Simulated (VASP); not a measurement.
# Bi2Se3 (R-3m) in VASP: further runs

Bi2Se3 is run at these levels: LDA, PBEsol; tasks: single point.

All numbers are computed with VASP 6.6.1; they aren't measurements. Logs are shortened: lines on timing, memory, paths and dates and some standing lists are left out, and cuts for length are marked.

## Step 1: The cell of the first run

It takes space group R-3m (No. 166, trigonal). Conventional cell: a = 4.104 Å, b = 4.104 Å, c = 27.881 Å, α = 90.00°, β = 90.00°, γ = 120.00°. Within 3.7 Å of Bi (site symmetry 3m) lie 6 Se at 2.84 to 3.03 Å. Within 4.2 Å of Se (site symmetry -3m) lie 6 Bi at 3.03 Å and 12 Se at 4.10 to 4.19 Å. Se (site symmetry 3m) has 3 Bi at 2.84 Å and 3 Se at 3.35 Å within 3.7 Å.

## Step 2: Single point, LDA

File INCAR:

```
PREC = Accurate ; ENCUT = 520
EDIFF = 1E-6 ; ISMEAR = -1
SIGMA = 0.02 ; LREAL = F
LASPH = T ; NELM = 80
ALGO = Normal ; ISIF = 2
LWAVE = F ; LCHARG = F
NBANDS = 32
```

File KPOINTS:

```
Automatic mesh
0
Gamma
  6 6 6
```

File POSCAR:

```
Bi2Se3
1.0
    2.0519871356      1.1847153251      9.2935900117
   -2.0519871356      1.1847153251      9.2935900117
    0.0000000000     -2.3694306502      9.2935900117
Bi Se
2 3
Direct
    0.4013025026      0.4013025026      0.4013025026
    0.5986974974      0.5986974974      0.5986974974
    0.0000000000      0.0000000000      0.0000000000
    0.2092094451      0.2092094451      0.2092094451
    0.7907905549      0.7907905549      0.7907905549
```

Potentials or basis: VASP PAW LDA potentials, release 64 (Bi_d, Se).

Started as:

```
$ cat potpaw_LDA.64/Bi_d/POTCAR potpaw_LDA.64/Se/POTCAR > POTCAR
$ mpirun -np 1 vasp_std > vasp.out
```

OUTCAR:

```text
PREC = Accurate
   ENCUT = 520
   EDIFF = 1E-6
   ISMEAR = -1
   LREAL = F
   LASPH = T
   NELM = 80
   ISIF = 2

 ion  position               nearest neighbor table
   1  0.401  0.401  0.401-   5 2.84   5 2.84   5 2.84   3 3.03   3 3.03   3 3.03
   2  0.599  0.599  0.599-   4 2.84   4 2.84   4 2.84   3 3.03   3 3.03   3 3.03
   3  0.000  0.000  0.000-   2 3.03   1 3.03   2 3.03   2 3.03   1 3.03   1 3.03
   4  0.209  0.209  0.209-   2 2.84   2 2.84   2 2.84
   5  0.791  0.791  0.791-   1 2.84   1 2.84   1 2.84

  LATTYP: Found a trigonal (rhomboedric) cell.
 ALAT       =     9.5908819674
 COS(alpha) =     0.9084491943

  Lattice vectors:

 A1 = (   2.0519871356,   1.1847153251,   9.2935900117)
 A2 = (  -2.0519871356,   1.1847153251,   9.2935900117)
 A3 = (   0.0000000000,  -2.3694306502,   9.2935900117)

Analysis of symmetry for initial positions (statically):
=====================================================================
 Subroutine PRICEL returns:
 Original cell was already a primitive cell.

 Routine SETGRP: Setting up the symmetry group for a
 trigonal (rhombohedral) supercell.

 Subroutine GETGRP returns: Found 12 space group operations
 (whereof 12 operations were pure point group operations)
 out of a pool of 12 trial point group operations.

The static configuration has the point symmetry D_3d.

Analysis of symmetry for dynamics (positions and initial velocities):
=====================================================================
 Subroutine PRICEL returns:
 Original cell was already a primitive cell.

 Routine SETGRP: Setting up the symmetry group for a
 trigonal (rhombohedral) supercell.

 Subroutine GETGRP returns: Found 12 space group operations
 (whereof 12 operations were pure point group operations)
 out of a pool of 12 trial point group operations.

The dynamic configuration has the point symmetry D_3d.

 Subroutine INISYM returns: Found 12 space group operations
 (whereof 12 operations are pure point group operations),
 and found     1 'primitive' translations

----------------------------------------------------------------------------------------

                                     Primitive cell

  volume of cell :     135.5575

[... 86 lines left out ...]
   ISTART =      0    job   : 0-new  1-cont  2-samecut
   ICHARG =      2    charge: 1-file 2-atom 10-const
   ISPIN  =      1    spin polarized calculation?
   LNONCOLLINEAR =      F non collinear calculations
   LSORBIT =      F    spin-orbit coupling
   LASPH  =      T    aspherical Exc in radial PAW
   ENCUT  =  520.0 eV  38.22 Ry    6.18 a.u.  17.83 17.83 17.83*2*pi/ulx,y,z
   NELM   =     80;   NELMIN=  2; NELMDL= -5     # of ELM steps
   EDIFF  = 0.1E-05   stopping-criterion for ELM
   LREAL  =      F    real-space projection
   EDIFFG = 0.1E-04   stopping-criterion for IOM
   NSW    =      0    number of steps for IOM
   IBRION =     -1    ionic relax: 0-MD 1-quasi-New 2-CG
   NFREE  =      0    steps in history (QN), initial steepest desc. (CG)
   ISIF   =      2    stress and relaxation
   ISYM   =      2    0-nonsym 1-usesym 2-fastsym
   POTIM  = 0.5000    time-step for ionic-motion
   TEBEG  =    0.0;   TEEND  =   0.0 temperature during run
   PSTRESS=    0.0 pullay stress
   NELECT =      48.0000    total number of electrons
   NUPDOWN=      -1.0000    fix difference up-down
   EMIN   =  10.00;   EMAX   =-10.00  energy-range for DOS
   EFERMI =   0.00;   METHOD = LEGACY
   ISMEAR =    -1;   SIGMA  =   0.02  broadening in eV -4-tet -1-fermi 0-gaus
   EFERMI_NEDOS =   21; number of points for ismear=-14 and -15
   IALGO  =     38    algorithm
   IMIX   =      4    mixing-type and parameters
     AMIX     =   0.40;   BMIX     =  1.00
     AMIX_MAG =   1.60;   BMIX_MAG =  1.00
  volume/ion in A,a.u.               =      27.11       182.96
  Fermi-wavevector in a.u.,A,eV,Ry     =   1.158193  2.188667 18.250992  1.341410
  Thomas-Fermi vector in A             =   2.294797
   LORBIT       =      0    0 simple, 1 ext, 2 COOP (PROOUT), +10 PAW based schemes
   GGA     = CA    functional components
   LHFCALC =     F    Hartree Fock is set to
   AEXX    =    0.0000 exact exchange contribution
   IVDW    =     0    specifies the selected vdW correction
   LEPSILON=     F    determine dielectric tensor
   LRPA    =     F    only Hartree local field effects (RPA)
 non-spin polarized calculation
  energy-cutoff  :      520.00
  volume of cell :      135.56
 maximum number of plane-waves:      3679
   NGX = 35   NGY = 35   NGZ = 35

 number of electron      48.0000004 magnetization

 Free energy of the ion-electron system (eV)
  ---------------------------------------------------
  ext. energy  EPLUGINS =         0.00000000
  ---------------------------------------------------
  free energy    TOTEN  =       -23.43296074 eV

  energy without entropy =      -23.43273579  energy(sigma->0) =      -23.43284826

 E-fermi :   5.4846     XC(G=0): -10.0204

 val. band max:        5.4672459695   @ k =   0.0000   0.0000   0.0000
 cond. band min:       5.5019197960   @ k =   0.0000   0.0000   0.0000
 fundamental gap:      0.0346738266
 Fermi energy:         5.4845828961

 k-point     1 :       0.0000    0.0000    0.0000
  band No.  band energies     occupation
      1     -17.6864      2.00000
      2     -17.6864      2.00000
      3     -17.6838      2.00000
      4     -17.6838      2.00000
      5     -17.6675      2.00000
      6     -17.6644      2.00000
[... 829 lines left out ...]
     31      10.4279      0.00000
     32      11.8000      0.00000

 [... further k-points ...]
[... 5 lines left out ...]
  --------------------------------------------------------------------------------------
  -------------------------------------------------------------------------------------
  Total        0.1402944      0.1402944      0.1350263      0.0000000      0.0000000      0.0000000
  in kB        1.6581644      1.6581644      1.5958993      0.0000000      0.0000000      0.0000000
  external PRESSURE =       1.6374094 kB  Pullay stress =       0.0000000 kB

 VOLUME and BASIS-vectors are now :
 -----------------------------------------------------------------------------
  energy-cutoff  :      520.00
  volume of cell :      135.56
      direct lattice vectors                 reciprocal lattice vectors
     2.051987136  1.184715325  9.293590012     0.243666245  0.140680772  0.035867015
    -2.051987136  1.184715325  9.293590012    -0.243666245  0.140680772  0.035867015
     0.000000000 -2.369430650  9.293590012     0.000000000 -0.281361544  0.035867015

 POSITION                                       TOTAL-FORCE (eV/Angst)
 -----------------------------------------------------------------------------------
      0.00000      0.00000     11.18862         0.000000     -0.000000     -0.018548
      0.00000      0.00000     16.69215         0.000000      0.000000      0.018548
      0.00000      0.00000      0.00000         0.000000     -0.000000      0.000000
      0.00000      0.00000      5.83292         0.000000     -0.000000     -0.033374
      0.00000      0.00000     22.04785         0.000000      0.000000      0.033374
 -----------------------------------------------------------------------------------
    total drift:                                0.000000      0.000000     -0.000000

  FREE ENERGIE OF THE ION-ELECTRON SYSTEM (eV)
  ---------------------------------------------------
  free  energy   TOTEN  =       -23.4329607407 eV

  energy  without entropy=      -23.4327357877  energy(sigma->0) =      -23.43284826
```

Run time: 7.3 min. Hardware: 1 thread of Intel Xeon 6975P-C (Granite Rapids), shared host; peak memory 0.59 GiB.

Results:

* Free energy: -23.4330 eV
* Pressure: 0.2 GPa
* Largest force: 0.033 eV/Å
* Band gap on the k mesh: 0.03 eV

Forces on the atoms (eV/Å):
```
Bi   0.000  0.000 -0.019
Bi   0.000  0.000  0.019
Se   0.000  0.000  0.000
Se   0.000  0.000 -0.033
Se   0.000  0.000  0.033
```

Caveat: spin-orbit coupling is left out, which moves the levels of the heavy elements. A k mesh can miss the band edges.

## Step 3: Single point, PBEsol

This run uses another cell than the first one, of 28.09 Å³/atom.

File INCAR:

```
SYSTEM = Bi2Se3
  ALGO = Normal
  EDIFF = 1E-6
  ENCUT = 520
  GGA = PS
  ISIF = 2
  ISMEAR = -1
  LASPH = .True.
  LCHARG = .False.
  LREAL = .False.
  LWAVE = .False.
  NBANDS = 32
  NELM = 60
  PREC = Accurate
  SIGMA = 0.02
```

File KPOINTS:

```
k-points
0
Gamma
  6 6 6
  0 0 0
```

File POSCAR:

```
Bi2Se3
1.0
    2.0648569310      1.1921457050      9.5094820064
   -2.0648569310      1.1921457050      9.5094820064
    0.0000000000     -2.3842914100      9.5094820064
Bi Se
2 3
Direct
    0.4003566322      0.4003566322      0.4003566322
    0.5996433678      0.5996433678      0.5996433678
    0.0000000000      0.0000000000      0.0000000000
    0.2112551640      0.2112551640      0.2112551640
    0.7887448360      0.7887448360      0.7887448360
```

Potentials or basis: VASP PAW PBE potentials, release 64 (Bi_d, Se).

Started as:

```
$ cat potpaw_PBE.64/Bi_d/POTCAR potpaw_PBE.64/Se/POTCAR > POTCAR
$ mpirun -np 1 vasp_std > vasp.out
```

OUTCAR:

```text
SYSTEM = Bi2Se3
   EDIFF = 1E-6
   ENCUT = 520
   GGA = PS
   ISIF = 2
   ISMEAR = -1
   LASPH = .True.
   LREAL = .False.
   NELM = 60
   PREC = Accurate

 ion  position               nearest neighbor table
   1  0.400  0.400  0.400-   5 2.86   5 2.86   5 2.86   3 3.06   3 3.06   3 3.06
   2  0.600  0.600  0.600-   4 2.86   4 2.86   4 2.86   3 3.06   3 3.06   3 3.06
   3  0.000  0.000  0.000-   2 3.06   2 3.06   1 3.06   1 3.06   2 3.06   1 3.06
   4  0.211  0.211  0.211-   2 2.86   2 2.86   2 2.86
   5  0.789  0.789  0.789-   1 2.86   1 2.86   1 2.86

  LATTYP: Found a trigonal (rhomboedric) cell.
 ALAT       =     9.8038305553
 COS(alpha) =     0.9112806535

  Lattice vectors:

 A1 = (   2.0648569310,   1.1921457050,   9.5094820064)
 A2 = (  -2.0648569310,   1.1921457050,   9.5094820064)
 A3 = (   0.0000000000,  -2.3842914100,   9.5094820064)

Analysis of symmetry for initial positions (statically):
=====================================================================
 Subroutine PRICEL returns:
[... 171 lines left out ...]
  ext. energy  EPLUGINS =         0.00000000
  ---------------------------------------------------
  free energy    TOTEN  =       -22.05445130 eV

  energy without entropy =      -22.05436519  energy(sigma->0) =      -22.05440825

 E-fermi :   5.0244     XC(G=0):  -9.7324

 val. band max:        4.9700387810   @ k =   0.0000   0.0000   0.0000
 cond. band min:       5.0787024943   @ k =   0.0000   0.0000   0.0000
 fundamental gap:      0.1086637133
 Fermi energy:         5.0243705773

 k-point     1 :       0.0000    0.0000    0.0000
  band No.  band energies     occupation
      1     -18.0947      2.00000
      2     -18.0947      2.00000
      3     -18.0926      2.00000
      4     -18.0926      2.00000
      5     -18.0831      2.00000
      6     -18.0803      2.00000
[... 829 lines left out ...]
     31       9.8851      0.00000
     32      11.3349      0.00000

 [... further k-points ...]
[... 5 lines left out ...]
  --------------------------------------------------------------------------------------
  -------------------------------------------------------------------------------------
  Total        0.0417743      0.0417743      0.0337025     -0.0000000      0.0000000      0.0000000
  in kB        0.4765321      0.4765321      0.3844549     -0.0000000      0.0000000      0.0000000
  external PRESSURE =       0.4458397 kB  Pullay stress =       0.0000000 kB

 VOLUME and BASIS-vectors are now :
 -----------------------------------------------------------------------------
  energy-cutoff  :      520.00
  volume of cell :      140.45
      direct lattice vectors                 reciprocal lattice vectors
     2.064856931  1.192145705  9.509482006     0.242147527  0.139803940  0.035052733
    -2.064856931  1.192145705  9.509482006    -0.242147527  0.139803940  0.035052733
     0.000000000 -2.384291410  9.509482006     0.000000000 -0.279607880  0.035052733

 POSITION                                       TOTAL-FORCE (eV/Angst)
 -----------------------------------------------------------------------------------
      0.00000      0.00000     11.42155         0.000000     -0.000000     -0.011730
      0.00000      0.00000     17.10689         0.000000     -0.000000      0.011730
      0.00000      0.00000      0.00000         0.000000     -0.000000     -0.000000
      0.00000      0.00000      6.02678         0.000000     -0.000000     -0.017379
      0.00000      0.00000     22.50166         0.000000      0.000000      0.017379
 -----------------------------------------------------------------------------------
    total drift:                               -0.000000      0.000000     -0.000000

  FREE ENERGIE OF THE ION-ELECTRON SYSTEM (eV)
  ---------------------------------------------------
  free  energy   TOTEN  =       -22.0544512960 eV

  energy  without entropy=      -22.0543651944  energy(sigma->0) =      -22.05440825
```

OSZICAR:

```text
N       E                     dE             d eps       ncg     rms          rms(c)
DAV:   1     0.463716192935E+03    0.46372E+03   -0.22893E+04  2048   0.156E+03
DAV:   2     0.319826687787E+02   -0.43173E+03   -0.41329E+03  2072   0.409E+02
DAV:   3    -0.205037718099E+02   -0.52486E+02   -0.49922E+02  2720   0.149E+02
DAV:   4    -0.226937639050E+02   -0.21900E+01   -0.21792E+01  2272   0.317E+01
DAV:   5    -0.227738083837E+02   -0.80044E-01   -0.80034E-01  3000   0.629E+00    0.507E+00
DAV:   6    -0.220580335958E+02    0.71577E+00   -0.91906E-01  2856   0.719E+00    0.318E+00
DAV:   7    -0.220537223233E+02    0.43113E-02   -0.31094E-01  2296   0.237E+00    0.165E+00
DAV:   8    -0.220547470617E+02   -0.10247E-02   -0.41711E-02  2624   0.103E+00    0.509E-01
DAV:   9    -0.220543347991E+02    0.41226E-03   -0.17984E-03  2624   0.400E-01    0.116E-01
DAV:  10    -0.220544250101E+02   -0.90211E-04   -0.10305E-03  2320   0.156E-01    0.525E-02
DAV:  11    -0.220544380759E+02   -0.13066E-04   -0.89781E-05  2448   0.580E-02    0.306E-02
DAV:  12    -0.220544509875E+02   -0.12912E-04   -0.29463E-05  2072   0.264E-02    0.594E-03
DAV:  13    -0.220544512960E+02   -0.30849E-06   -0.26723E-06  1936   0.144E-02
   1 F= -.22054451E+02 E0= -.22054408E+02  d E =-.861016E-04
```

stdout:

```text
POSCAR found type information on POSCAR BiSe
 POSCAR found :  2 types and       5 ions
 scaLAPACK will be used
 -----------------------------------------------------------------------------
|                                                                             |
|                                                                             |
|     You enforced a specific xc type in the INCAR file but a different       |
|     I HOPE YOU KNOW WHAT YOU ARE DOING!                                     |
|                                                                             |
 -----------------------------------------------------------------------------

 LDA part: xc-table for (Slater+PW92), standard interpolation
 POSCAR, INCAR and KPOINTS ok, starting setup
 FFT: planning ... GRIDC
 FFT: planning ... GRID_SOFT
 FFT: planning ... GRID
 WAVECAR not read
 entering main loop
```

Run time: 10 min. Hardware: 1 thread of Intel Xeon 6975P-C (Granite Rapids), shared host; peak memory 0.93 GiB.

What came out:

```yaml
Free_energy: -22.0545 eV
Pressure: 0.0 GPa
Largest_force: 0.017 eV/Å
Band_gap_on_the_k_mesh: 0.11 eV
```

Forces on the atoms (eV/Å):
```
Bi   0.000  0.000 -0.012
Bi   0.000  0.000  0.012
Se   0.000  0.000  0.000
Se   0.000  0.000 -0.017
Se   0.000  0.000  0.017
```

Levels at points of the mesh, in eV from the valence-band top:
```
           k point  band 22  band 23  band 24  band 25  band 26  band 27
(0.00, 0.00, 0.00)    -1.24    -1.24     0.00     0.11     1.31     1.31
(0.50, 0.00, 0.00)    -2.27    -1.27    -0.58     0.74     1.81     2.92
(0.50, 0.50, 0.00)    -1.96    -1.72    -1.04     1.24     1.88     2.52
(0.50, 0.50, 0.50)    -1.45    -1.45    -0.54     0.62     1.63     1.63
```

Caveat: the PAW data sets were made with another functional, which shifts forces and pressure a little; spin-orbit coupling is left out, which moves the levels of the heavy elements. A k mesh can miss the band edges.
